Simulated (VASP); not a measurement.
A run of VASP 6.6.1:

The input INCAR:

```
PREC = Accurate ; ENCUT = 600
EDIFF = 1E-7 ; ISMEAR = 0
SIGMA = 0.1 ; LREAL = F
LASPH = T ; NELM = 100
ALGO = Normal ; ISIF = 3
LWAVE = F ; LCHARG = F
GGA = PE ; IBRION = 2
NSW = 90 ; EDIFFG = -0.04
```

The input KPOINTS:

```
regular mesh
0
Gamma
  6 6 2
```

Contents of POSCAR:

```
AlBO2
1.0
    2.0601566079     -2.4673252097      0.0000000000
    2.0601566079      2.4673252097      0.0000000000
   -1.0980979802      0.0000000000      7.5648717803
Al B O
2 2 4
Direct
    0.9016366895      0.1974894274      0.8115259133
    0.1974894274      0.9016366895      0.3115259133
    0.5615198061      0.8812078225      0.0051001372
    0.8812078225      0.5615198061      0.5051001372
    0.0013831874      0.6977018938      0.6857876591
    0.6977018938      0.0013831874      0.1857876591
    0.2248634091      0.5505585673      0.9964360903
    0.5505585673      0.2248634091      0.4964360903
```

Potentials or basis: VASP PAW PBE potentials, release 64 (Al, B, O).

Launch:

```console
$ cat potpaw_PBE.64/Al/POTCAR potpaw_PBE.64/B/POTCAR potpaw_PBE.64/O/POTCAR > POTCAR
$ mpirun -np 1 vasp_std > vasp.out
```

Hardware: 1 thread of AMD EPYC 9R45 96-Core Processor (Zen 5), with other jobs on the host.

**Question.** Estimate the wall time of this run.

**Answer.** Wall time 10 min on 1 thread of AMD EPYC 9R45 96-Core Processor (Zen 5), with other jobs on the host, peak memory 0.21 GiB. Counts: scf iterations 267, k points 26, ion steps 31.
